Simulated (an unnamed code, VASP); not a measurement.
## One calculation of ZrZn6In3N5O5, two programs

The input INCAR:

```
PREC = Accurate ; ENCUT = 600
EDIFF = 1E-6 ; ISMEAR = 0
SIGMA = 0.1 ; LREAL = Auto
LASPH = T ; NELM = 100
ALGO = Normal ; ISIF = 3
LWAVE = F ; LCHARG = F
GGA = PE ; IBRION = 2
NSW = 45 ; EDIFFG = -0.04
ISYM = 0
```

The input KPOINTS:

```
regular mesh
0
Gamma
  3 3 2
```

Contents of POSCAR:

```
ZrZn6In3N5O5
1.0
    0.0099491800      0.0228777495      5.5178568292
   -0.0089214144      5.9392401609      0.0244601385
   -8.5171885968     -2.9567431279     -0.0275837421
N O Zn Zr In
5 5 6 1 3
Direct
    0.3671675881      0.7512938022      0.8126878953
    0.3775272915      0.5161698088      0.3896370988
    0.3644632607      0.1327343001      0.6076087826
    0.3920142994      0.3450214102      0.0090591066
    0.8587960797      0.0608994966      0.7866204678
    0.3682378806      0.9410275094      0.2000383885
    0.8858746798      0.4678669424      0.5945262604
    0.8789786198      0.2606791697      0.2014095393
    0.8872916068      0.8547468521      0.3890627320
    0.8688734712      0.6821054931      0.0045487358
    0.0111197816      0.7630406205      0.7952753893
    0.0151006649      0.5381455353      0.4099003917
    0.0051206992      0.1344936302      0.6077076706
    0.9983628076      0.9174286791      0.1958972610
    0.4979790846      0.0578280773      0.7993289242
    0.4942088445      0.6512608280      0.9818176075
    0.5063491977      0.2571195217      0.1943880708
    0.0079198961      0.3311663201      0.9746904353
    0.4924687712      0.4717556215      0.6164008159
    0.4976655505      0.8661840153      0.4140790375
```

Input for the unnamed code:

```yaml
crystal:
  lattice:
    - [0.00994918, 0.0228777495, 5.5178568292]
    - [-0.0089214144, 5.9392401609, 0.0244601385]
    - [-8.5171885968, -2.9567431279, -0.0275837421]
  atoms:
    - { symbol: "N", position: [0.3671675881, 0.7512938022, 0.8126878953] }
    - { symbol: "N", position: [0.3775272915, 0.5161698088, 0.3896370988] }
    - { symbol: "N", position: [0.3644632607, 0.1327343001, 0.6076087826] }
    - { symbol: "N", position: [0.3920142994, 0.3450214102, 0.0090591066] }
    - { symbol: "N", position: [0.8587960797, 0.0608994966, 0.7866204678] }
    - { symbol: O, position: [0.3682378806, 0.9410275094, 0.2000383885] }
    - { symbol: O, position: [0.8858746798, 0.4678669424, 0.5945262604] }
    - { symbol: O, position: [0.8789786198, 0.2606791697, 0.2014095393] }
    - { symbol: O, position: [0.8872916068, 0.8547468521, 0.389062732] }
    - { symbol: O, position: [0.8688734712, 0.6821054931, 0.0045487358] }
    - { symbol: Zn, position: [0.0111197816, 0.7630406205, 0.7952753893] }
    - { symbol: Zn, position: [0.0151006649, 0.5381455353, 0.4099003917] }
    - { symbol: Zn, position: [0.0051206992, 0.1344936302, 0.6077076706] }
    - { symbol: Zn, position: [0.9983628076, 0.9174286791, 0.195897261] }
    - { symbol: Zn, position: [0.4979790846, 0.0578280773, 0.7993289242] }
    - { symbol: Zn, position: [0.4942088445, 0.651260828, 0.9818176075] }
    - { symbol: Zr, position: [0.5063491977, 0.2571195217, 0.1943880708] }
    - { symbol: In, position: [0.0079198961, 0.3311663201, 0.9746904353] }
    - { symbol: In, position: [0.4924687712, 0.4717556215, 0.6164008159] }
    - { symbol: In, position: [0.4976655505, 0.8661840153, 0.4140790375] }
  symmetry: { detect: false }
basis:
  ecutwfc: 420
kpoints:
  mp_grid: { grid: [3, 3, 2] }
hamiltonian:
  xc: pbe
scf:
  occupations: { method: gaussian, width: 0.1 }
  lower_state_search: "off"
output:
  forces: true
  stress: true
  eigenvalues: true
relax:
  adjacent_minimum: "off"
  f_tol: 0.04
  max_steps: 25
  cell: { stress_tol: 0.3 }
```

Alike in both runs: task relaxation of cell and atoms; functional PBE; k mesh 3 × 3 × 2; occupations gaussian, width 0.1 eV; no spin polarisation.

|  | VASP | unnamed code |
| --- | --- | --- |
| version | VASP 6.6.1 | unnamed code |
| potentials or method | VASP PAW PBE potentials, release 64 (N, O, Zn, Zr_sv, In_d) | scalar-relativistic, plane waves, PAW |
| plane-wave cutoff (eV) | 600 | 420 |
| valence electrons in the cell | 178 | 178 |

|  | VASP | unnamed code | unnamed code less VASP |
| --- | --- | --- | --- |
| gap on the k mesh at the Fermi level, each at its own relaxed structure (eV) | none | none | - |
| relaxed volume (Å³/atom) | 14.02 | 13.96 | -0.052 |
| relaxed length of the cell vector where the two differ most in proportion (Å) | 5.525 | 5.518 | -0.0075 |

A gap of «none» marks a metal or a gap that the smearing closes.

The k mesh is coarse, so the values compare programs but aren't converged.

Run times:

|  | unnamed code | VASP |
| --- | --- | --- |
| wall time | 25 s | not given |
| run on | 4 threads | 1 core |
| processor | Arm Neoverse V2 | Intel Xeon 8259CL |
| launch command | `dft run input.yaml --threads 4 --pin off --max-ram 9216MiB --backend cpu --events-out ev --progress --plain --runs-dir out` | `mpirun -np 1 vasp_std > vasp.out` |

Each run was timed once on a host shared with other jobs, which can slow it. The unnamed code's time covers its whole relaxation, of 2 steps. The unnamed code was a development build. These times show the scale of the cost.
